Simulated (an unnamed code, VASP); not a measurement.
ZrS2: VASP beside the unnamed code

```
CELL_PARAMETERS angstrom
4.56706 0.00000 0.00000
-2.28353 3.95519 0.00000
0.00000 0.00000 4.25485
ATOMIC_POSITIONS crystal
Zr 0.00000 0.00000 0.50000
S 0.33333 0.66667 0.50000
S 0.66667 0.33333 0.50000
```

Alike in both runs: task single point; functional PBE; k mesh 6 × 6 × 4; occupations gaussian, width 0.1 eV; no spin polarisation.

|  | VASP | unnamed code |
| --- | --- | --- |
| version | VASP 6.6.1 | unnamed code |
| potentials or method | VASP PAW PBE potentials, release 64 (Zr_sv, S), cutoff 500 eV | scalar-relativistic, plane waves, PAW |
| valence electrons in the cell | 24 | 24 |

```tsv
	VASP	unnamed code	unnamed code less VASP
gap on the k mesh at the Fermi level (eV)	none	none	-
pressure (GPa)	1.6	1.7	+0.04
traceless stress, the component that is largest in VASP (GPa)	-3.64	-3.63	+0.012
```

A gap of «none» marks a metal or a gap that the smearing closes. The functional is the same, so the differences come from potentials, cutoffs and numerics.

The k mesh is coarse, so the values compare programs but aren't converged.

How long it took:

- unnamed code: 1.2 s of wall time on 1 thread of an AMD EPYC 9R14 (Zen 4), started by `dft run input.yaml --threads 1 --pin off --max-ram 2560MiB --backend cpu --events-out ev --progress --plain --runs-dir out`.

Each run was timed once on a shared host, so it is rough. A run may also have computed things that aren't shown. The unnamed code was a development build.
